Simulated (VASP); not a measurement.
# CdO (Fm-3m) in VASP: a series of runs

Runs on CdO. Level: RPBE+D3(BJ). Tasks: single point.

Everything below comes from runs of VASP 6.6.1. Logs are shortened: lines on timing, memory, paths and dates and some standing lists are left out, and cuts for length are marked.

**1. The cell of the first run**

It takes space group Fm-3m (No. 225, cubic). Conventional cell: a = 4.667 Å, b = 4.667 Å, c = 4.667 Å, α = 90.00°, β = 90.00°, γ = 90.00°. Cd (site symmetry m-3m) has 6 O at 2.33 Å within 3.1 Å. O (site symmetry m-3m) has 6 Cd at 2.33 Å within 3.1 Å.

**2. Single point, RPBE+D3(BJ)**

Contents of INCAR:

```
  ALGO = Normal
  EDIFF = 1E-6
  ENCUT = 600
  GGA = RP
  GGA_COMPAT = False
  ISIF = 2
  ISMEAR = -1
  IVDW = 12
  LASPH = True
  LCHARG = False
  LREAL = False
  LWAVE = False
  NBANDS = 16
  NELM = 120
  PREC = Accurate
  SIGMA = 0.05
```

Contents of KPOINTS:

```
k-points
0
Gamma
  10 10 10
```

Contents of POSCAR:

```
CdO
1.0
    0.0000000000      2.3337310685      2.3337310685
    2.3337310685      0.0000000000      2.3337310685
    2.3337310685      2.3337310685      0.0000000000
Cd O
1 1
Direct
    0.0000000000      0.0000000000      0.0000000000
    0.5000000000      0.5000000000      0.5000000000
```

Potentials or basis: VASP PAW PBE potentials, release 64 (Cd, O).

The run is started by

```bash
cat potpaw_PBE.64/Cd/POTCAR potpaw_PBE.64/O/POTCAR > POTCAR
mpirun -np 1 vasp_std > vasp.out
```

OUTCAR:

```text
EDIFF = 1E-6
   ENCUT = 600
   GGA = RP
   ISIF = 2
   ISMEAR = -1
   IVDW = 12
   LASPH = True
   LREAL = False
   NELM = 120
   PREC = Accurate
 IVDW          = 12

 ion  position               nearest neighbor table
   1  0.000  0.000  0.000-   2 2.33   2 2.33   2 2.33   2 2.33   2 2.33   2 2.33
   2  0.500  0.500  0.500-   1 2.33   1 2.33   1 2.33   1 2.33   1 2.33   1 2.33

  LATTYP: Found a face centered cubic cell.
 ALAT       =     4.6674621370

  Lattice vectors:

 A1 = (   0.0000000000,   2.3337310685,   2.3337310685)
 A2 = (   2.3337310685,   0.0000000000,   2.3337310685)
 A3 = (   2.3337310685,   2.3337310685,   0.0000000000)

Analysis of symmetry for initial positions (statically):
=====================================================================
 Subroutine PRICEL returns:
 Original cell was already a primitive cell.

 Routine SETGRP: Setting up the symmetry group for a
 face centered cubic supercell.

 Subroutine GETGRP returns: Found 48 space group operations
 (whereof 48 operations were pure point group operations)
 out of a pool of 48 trial point group operations.

The static configuration has the point symmetry O_h .

Analysis of symmetry for dynamics (positions and initial velocities):
=====================================================================
 Subroutine PRICEL returns:
 Original cell was already a primitive cell.

 Routine SETGRP: Setting up the symmetry group for a
 face centered cubic supercell.

 Subroutine GETGRP returns: Found 48 space group operations
 (whereof 48 operations were pure point group operations)
 out of a pool of 48 trial point group operations.

The dynamic configuration has the point symmetry O_h .

 Subroutine INISYM returns: Found 48 space group operations
 (whereof 48 operations are pure point group operations),
 and found     1 'primitive' translations

----------------------------------------------------------------------------------------

                                     Primitive cell

  volume of cell :      25.4204

  direct lattice vectors                    reciprocal lattice vectors
     0.000000000  2.333731069  2.333731069    -0.214249194  0.214249194  0.214249194
     2.333731069  0.000000000  2.333731069     0.214249194 -0.214249194  0.214249194
     2.333731069  2.333731069  0.000000000     0.214249194  0.214249194 -0.214249194

  length of vectors
     3.300394128  3.300394128  3.300394128     0.371090489  0.371090489  0.371090489

  position of ions in fractional coordinates (direct lattice)
     0.000000000  0.000000000  0.000000000
     0.500000000  0.500000000  0.500000000

  ion indices of the primitive-cell ions
   primitive index   ion index
                 1           1
                 2           2

----------------------------------------------------------------------------------------

 KPOINTS: k-points

Automatic generation of k-mesh.
 Grid dimensions read from file:
 generate k-points for:   10   10   10

 Generating k-lattice:

  Cartesian coordinates                     Fractional coordinates (reciprocal lattice)
    -0.021424919  0.021424919  0.021424919     0.100000000  0.000000000  0.000000000
     0.021424919 -0.021424919  0.021424919     0.000000000  0.100000000  0.000000000
     0.021424919  0.021424919 -0.021424919     0.000000000  0.000000000  0.100000000

  Length of vectors
     0.037109049  0.037109049  0.037109049

  Shift w.r.t. Gamma in fractional coordinates (k-lattice)
     0.000000000  0.000000000  0.000000000

 Subroutine IBZKPT returns following result:
 ===========================================

 Found     47 irreducible k-points:

 Following reciprocal coordinates:
            Coordinates               Weight
  0.000000  0.000000  0.000000      1.000000
  0.100000  0.000000  0.000000      8.000000
  0.200000  0.000000  0.000000      8.000000
  0.300000  0.000000  0.000000      8.000000
  0.400000  0.000000  0.000000      8.000000
  0.500000  0.000000  0.000000      4.000000
[... 16 lines left out ...]
  0.300000  0.300000  0.000000      6.000000
  0.400000  0.300000  0.000000     24.000000
 [... further k-points ...]
   k-points           NKPTS =     47   k-points in BZ     NKDIM =     47   number of bands    NBANDS=     16
   number of dos      NEDOS =    301   number of ions     NIONS =      2
   total plane-waves  NPLWV =  21952
   dimension x,y,z NGX =    28 NGY =   28 NGZ =   28
   dimension x,y,z NGXF=    56 NGYF=   56 NGZF=   56
   ions per type =               1   1
   NGX,Y,Z   is equivalent  to a cutoff of  14.10, 14.10, 14.10 a.u.
   NGXF,Y,Z  is equivalent  to a cutoff of  28.21, 28.21, 28.21 a.u.
 SYSTEM =  unknown system
   PREC   = accura    normal or accurate (medium, high low for compatibility)
   ISTART =      0    job   : 0-new  1-cont  2-samecut
   ICHARG =      2    charge: 1-file 2-atom 10-const
   ISPIN  =      1    spin polarized calculation?
   LNONCOLLINEAR =      F non collinear calculations
   LSORBIT =      F    spin-orbit coupling
   LASPH  =      T    aspherical Exc in radial PAW
   ENCUT  =  600.0 eV  44.10 Ry    6.64 a.u.   6.59  6.59  6.59*2*pi/ulx,y,z
   NELM   =    120;   NELMIN=  2; NELMDL= -5     # of ELM steps
   EDIFF  = 0.1E-05   stopping-criterion for ELM
   LREAL  =      F    real-space projection
   EDIFFG = 0.1E-04   stopping-criterion for IOM
   NSW    =      0    number of steps for IOM
   IBRION =     -1    ionic relax: 0-MD 1-quasi-New 2-CG
   NFREE  =      0    steps in history (QN), initial steepest desc. (CG)
   ISIF   =      2    stress and relaxation
   ISYM   =      2    0-nonsym 1-usesym 2-fastsym
   POTIM  = 0.5000    time-step for ionic-motion
   TEBEG  =    0.0;   TEEND  =   0.0 temperature during run
   PSTRESS=    0.0 pullay stress
   NELECT =      18.0000    total number of electrons
   NUPDOWN=      -1.0000    fix difference up-down
   EMIN   =  10.00;   EMAX   =-10.00  energy-range for DOS
   EFERMI =   0.00;   METHOD = LEGACY
   ISMEAR =    -1;   SIGMA  =   0.05  broadening in eV -4-tet -1-fermi 0-gaus
   EFERMI_NEDOS =   21; number of points for ismear=-14 and -15
   IALGO  =     38    algorithm
   IMIX   =      4    mixing-type and parameters
     AMIX     =   0.40;   BMIX     =  1.00
     AMIX_MAG =   1.60;   BMIX_MAG =  1.00
  volume/ion in A,a.u.               =      12.71        85.77
  Fermi-wavevector in a.u.,A,eV,Ry     =   1.459167  2.757425 28.969075  2.129167
  Thomas-Fermi vector in A             =   2.575766
   LORBIT       =      0    0 simple, 1 ext, 2 COOP (PROOUT), +10 PAW based schemes
   GGA     = RP    functional components
   LHFCALC =     F    Hartree Fock is set to
   AEXX    =    0.0000 exact exchange contribution
   IVDW    =    12    specifies the selected vdW correction
   LEPSILON=     F    determine dielectric tensor
   LRPA    =     F    only Hartree local field effects (RPA)
 non-spin polarized calculation
  energy-cutoff  :      600.00
  volume of cell :       25.42
 maximum number of plane-waves:       875
 NGX is ok and might be reduce to    28
   NGX = 13   NGY = 13   NGZ = 13

 number of electron      18.0000003 magnetization

 Free energy of the ion-electron system (eV)
  ---------------------------------------------------
  ext. energy  EPLUGINS =         0.00000000
  ---------------------------------------------------
  free energy    TOTEN  =        -6.82665930 eV

  energy without entropy =       -6.82612638  energy(sigma->0) =       -6.82639284

 E-fermi :   2.5483     XC(G=0): -11.6153

 val. band max:        2.3847632221   @ k =   0.5000   0.0000   0.0000
 cond. band min:       3.0749568110   @ k =   0.1000   0.0000   0.0000
 fundamental gap:      0.6901935889
 Fermi energy:         2.5482825254

 k-point     1 :       0.0000    0.0000    0.0000
  band No.  band energies     occupation
      1     -15.2067      2.00000
      2      -4.3856      2.00000
      3      -4.3856      2.00000
      4      -4.3856      2.00000
      5      -4.0645      2.00000
      6      -4.0645      2.00000
[... 8 lines left out ...]
     15      21.0058      0.00000
     16      21.0058      0.00000

 k-point     2 :       0.1000    0.0000    0.0000
  band No.  band energies     occupation
      1     -15.1358      2.00000
      2      -4.4287      2.00000
      3      -4.3688      2.00000
      4      -4.3688      2.00000
      5      -4.1363      2.00000
      6      -4.1363      2.00000
[... 8 lines left out ...]
     15      21.1789      0.00000
     16      21.1789      0.00000

 k-point     3 :       0.2000    0.0000    0.0000
  band No.  band energies     occupation
      1     -14.9440      2.00000
      2      -4.5914      2.00000
      3      -4.4915      2.00000
      4      -4.4915      2.00000
      5      -4.1337      2.00000
      6      -4.1337      2.00000
[... 8 lines left out ...]
     15      21.7595      0.00000
     16      21.7595      0.00000

 k-point     4 :       0.3000    0.0000    0.0000
  band No.  band energies     occupation
      1     -14.6924      2.00000
      2      -4.9044      2.00000
      3      -4.7429      2.00000
      4      -4.7429      2.00000
      5      -3.9923      2.00000
      6      -3.9923      2.00000
[... 8 lines left out ...]
     15      22.7149      0.00000
     16      22.7149      0.00000

 k-point     5 :       0.4000    0.0000    0.0000
  band No.  band energies     occupation
      1     -14.4749      2.00000
      2      -5.2417      2.00000
      3      -4.9373      2.00000
      4      -4.9373      2.00000
      5      -3.8626      2.00000
      6      -3.8626      2.00000
[... 8 lines left out ...]
     15      23.9264      0.00000
     16      23.9264      0.00000

 k-point     6 :       0.5000    0.0000    0.0000
  band No.  band energies     occupation
      1     -14.3880      2.00000
      2      -5.3866      2.00000
      3      -5.0084      2.00000
      4      -5.0084      2.00000
      5      -3.8114      2.00000
      6      -3.8114      2.00000
[... 8 lines left out ...]
     15      23.9204      0.00000
     16      24.7790      0.00000

 k-point     7 :       0.1000    0.1000    0.0000
  band No.  band energies     occupation
      1     -15.1151      2.00000
      2      -4.4324      2.00000
      3      -4.3483      2.00000
      4      -4.3483      2.00000
      5      -4.2962      2.00000
      6      -4.0385      2.00000
[... 8 lines left out ...]
     15      21.2693      0.00000
     16      23.0472      0.00000

 k-point     8 :       0.2000    0.1000    0.0000
  band No.  band energies     occupation
      1     -14.9717      2.00000
      2      -4.5644      2.00000
      3      -4.5066      2.00000
      4      -4.3544      2.00000
      5      -4.2561      2.00000
      6      -4.0285      2.00000
[... 8 lines left out ...]
     15      21.7606      0.00000
     16      23.7536      0.00000

 k-point     9 :       0.3000    0.1000    0.0000
  band No.  band energies     occupation
      1     -14.7511      2.00000
      2      -4.8408      2.00000
      3      -4.6715      2.00000
      4      -4.5337      2.00000
      5      -4.1222      2.00000
      6      -3.9352      2.00000
[... 8 lines left out ...]
     15      22.0380      0.00000
     16      24.2084      0.00000
[... 172 lines left out ...]
 k-point    19 :       0.5000    0.2000    0.0000
  band No.  band energies     occupation
      1     -14.4474      2.00000
      2      -4.9804      2.00000
      3      -4.7378      2.00000
      4      -4.6679      2.00000
      5      -3.9018      2.00000
      6      -3.7695      2.00000
[... 8 lines left out ...]
     15      24.8324      0.00000
     16      24.9170      0.00000

 k-point    20 :      -0.4000    0.2000    0.0000
  band No.  band energies     occupation
      1     -14.4149      2.00000
      2      -5.0837      2.00000
      3      -4.8099      2.00000
      4      -4.6729      2.00000
      5      -3.8457      2.00000
      6      -3.7979      2.00000
[... 8 lines left out ...]
     15      23.2965      0.00000
     16      24.0358      0.00000

 k-point    21 :      -0.3000    0.2000    0.0000
  band No.  band energies     occupation
      1     -14.4944      2.00000
      2      -5.0506      2.00000
      3      -4.8437      2.00000
      4      -4.6227      2.00000
      5      -3.9829      2.00000
      6      -3.7524      2.00000
[... 8 lines left out ...]
     15      22.4428      0.00000
     16      23.2567      0.00000

 k-point    22 :      -0.2000    0.2000    0.0000
  band No.  band energies     occupation
      1     -14.6522      2.00000
      2      -4.8878      2.00000
      3      -4.7720      2.00000
      4      -4.5980      2.00000
      5      -4.1185      2.00000
      6      -3.8045      2.00000
[... 8 lines left out ...]
     15      22.2040      0.00000
     16      23.5063      0.00000

 k-point    23 :       0.3000    0.3000    0.0000
  band No.  band energies     occupation
      1     -14.6888      2.00000
      2      -4.7008      2.00000
      3      -4.6633      2.00000
      4      -4.0173      2.00000
      5      -4.0173      2.00000
      6      -3.8845      2.00000
[... 8 lines left out ...]
     15      26.9738      0.00000
     16      27.1126      0.00000

 k-point    24 :       0.4000    0.3000    0.0000
  band No.  band energies     occupation
      1     -14.5937      2.00000
      2      -4.7586      2.00000
      3      -4.4820      2.00000
      4      -4.0863      2.00000
      5      -3.9049      2.00000
      6      -3.7697      2.00000
[... 8 lines left out ...]
     15      26.5356      0.00000
     16      26.9590      0.00000

 [... further k-points ...]

------------------------ aborting loop because EDIFF is reached ----------------------------------------

 Edisp (eV)   -2.54410

 E8    (eV) :    -1.5270

  FORCE on cell =-STRESS in cart. coord.  units (eV):
  Direction    XX          YY          ZZ          XY          YZ          ZX
  --------------------------------------------------------------------------------------
  -------------------------------------------------------------------------------------
  Total      -1.06983    -1.06983    -1.06983    -0.00000    -0.00000     0.00000
  in kB     -67.42839   -67.42839   -67.42839    -0.00000    -0.00000     0.00000
  external pressure =      -67.43 kB  Pullay stress =        0.00 kB

 VOLUME and BASIS-vectors are now :
 -----------------------------------------------------------------------------
  energy-cutoff  :      600.00
  volume of cell :       25.42
      direct lattice vectors                 reciprocal lattice vectors
     0.000000000  2.333731069  2.333731069    -0.214249194  0.214249194  0.214249194
     2.333731069  0.000000000  2.333731069     0.214249194 -0.214249194  0.214249194
     2.333731069  2.333731069  0.000000000     0.214249194  0.214249194 -0.214249194

 POSITION                                       TOTAL-FORCE (eV/Angst)
 -----------------------------------------------------------------------------------
      0.00000      0.00000      0.00000         0.000000      0.000000      0.000000
      2.33373      2.33373      2.33373        -0.000000     -0.000000     -0.000000
 -----------------------------------------------------------------------------------
    total drift:                                0.000000      0.000000      0.000000

  FREE ENERGIE OF THE ION-ELECTRON SYSTEM (eV)
  ---------------------------------------------------
  free  energy   TOTEN  =        -9.3707553635 eV

  energy  without entropy=       -9.3702224490  energy(sigma->0) =       -9.37048891
```

Wall time 18 s (1 thread of AMD EPYC 9R14 (Zen 4), shared host); peak memory 0.15 GiB.

Results:

```yaml
Free_energy: -9.3708 eV
Pressure: -6.7 GPa
Band_gap_on_the_k_mesh: zero (bands 9 and 10 overlap by 0.31 eV)
Dispersion_energy_per_atom: -1.272 eV
```

Levels at points of the mesh, in eV from the Fermi level:
```
           k point  band 7  band 8  band 9  band 10  band 11  band 12
(0.00, 0.00, 0.00)   -1.56   -1.56   -1.56    -0.48    14.96    17.08
(0.50, 0.00, 0.00)   -4.01   -0.16   -0.16     4.39     7.39    12.01
(0.50, 0.50, 0.00)   -4.60   -2.55   -2.55     3.93     8.58    11.20
```

Caveat: the cell stands under tension; semilocal functionals underestimate gaps, so a narrow gap can read as zero; the PAW data sets were made with another functional, which shifts forces and pressure a little.

**3. Single point, RPBE+D3(BJ)**

This run uses another cell than the first one, of 12.97 Å³/atom.

Contents of INCAR:

```
  PREC = Accurate
  ENCUT = 600
  EDIFF = 1E-6
  ISMEAR = -1
  SIGMA = 0.05
  LREAL = False
  LASPH = True
  NELM = 120
  ALGO = Normal
  ISIF = 2
  LWAVE = False
  LCHARG = False
  GGA = RP
  IVDW = 12
  NBANDS = 16
  GGA_COMPAT = False
```

Contents of KPOINTS:

```
Automatic mesh
0
Gamma
  10 10 10
```

Contents of POSCAR:

```
CdO
1.0
    0.0000000000      2.3495000000      2.3495000000
    2.3495000000      0.0000000000      2.3495000000
    2.3495000000      2.3495000000      0.0000000000
Cd O
1 1
Direct
    0.0000000000      0.0000000000      0.0000000000
    0.5000000000      0.5000000000      0.5000000000
```

Potentials or basis: VASP PAW PBE potentials, release 64 (Cd, O).

The run is started by

```bash
cat potpaw_PBE.64/Cd/POTCAR potpaw_PBE.64/O/POTCAR > POTCAR
mpirun -np 1 vasp_std > vasp.out
```

Wall time 18 s (1 thread of AMD EPYC 9R14 (Zen 4), shared host); peak memory 0.15 GiB.

It converged, with:

| Quantity | Value |
| --- | --- |
| Free energy | -9.3455 eV |
| Pressure | -9.5 GPa |
| Band gap on the k mesh | zero (bands 9 and 10 overlap by 0.35 eV) |
| Dispersion energy per atom | -1.237 eV |

Levels at points of the mesh, in eV from the Fermi level:
| k point | band 7 | band 8 | band 9 | band 10 | band 11 | band 12 |
| --- | --- | --- | --- | --- | --- | --- |
| (0.00, 0.00, 0.00) | -1.48 | -1.48 | -1.48 | -0.52 | 14.93 | 16.94 |
| (0.50, 0.00, 0.00) | -3.96 | -0.17 | -0.17 | 4.38 | 7.24 | 11.91 |
| (0.50, 0.50, 0.00) | -4.45 | -2.45 | -2.45 | 3.84 | 8.49 | 11.12 |

Caveat: the cell stands under tension; semilocal functionals underestimate gaps, so a narrow gap can read as zero; the PAW data sets were made with another functional, which shifts forces and pressure a little.
